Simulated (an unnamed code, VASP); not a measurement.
**BP in VASP and in the unnamed code**

```
B P
1.0
    -0.07033    2.28872    2.28872
     2.28872   -0.07033    2.28872
     2.28872    2.28872   -0.07033
B P
1 1
Direct
  0.99903 0.99903 0.99903
  0.25097 0.25097 0.25097
```

Change from the starting cell: epitaxial_111 strain +4.0%.

Alike in both runs: task single point; functional r2SCAN; k mesh 10 × 10 × 10; no spin polarisation.

|  | VASP | unnamed code |
| --- | --- | --- |
| version | VASP 6.6.1 | unnamed code |
| potentials or method | VASP PAW PBE potentials, release 64 (B, P) | plane waves, PAW |
| plane-wave cutoff (eV) | 520 | 500 |
| occupations | gaussian, width 0.01 eV | fixed |
| valence electrons in the cell | 8 | 8 |

|  | VASP | unnamed code | unnamed code less VASP |
| --- | --- | --- | --- |
| gap on the k mesh at the Fermi level (eV) | 1.31 | 1.29 | -0.026 |
| pressure (GPa) | -10.8 | -10.4 | +0.44 |
| traceless stress, the component that is largest in VASP (GPa) | 5.21 | 5.21 | -0.007 |

VASP's potentials were made for PBE, not for r2SCAN.

Cost of the runs:

|  | VASP | unnamed code |
| --- | --- | --- |
| wall time | not given | 3 s |
| run on | 1 core | 2 threads |
| processor | Intel Xeon 8259CL | AMD EPYC 7R13 (Zen 3) |
| launch command | `mpirun -np 1 vasp_std > vasp.out` | `dft run input.yaml --threads 2 --pin off --max-ram 29491MiB --backend cpu --events-out ev --progress --plain --runs-dir out` |

Each run was timed once on a shared host, so it is rough. A time includes anything else that the run computed. The unnamed code was a development build. These times show the scale of the cost.
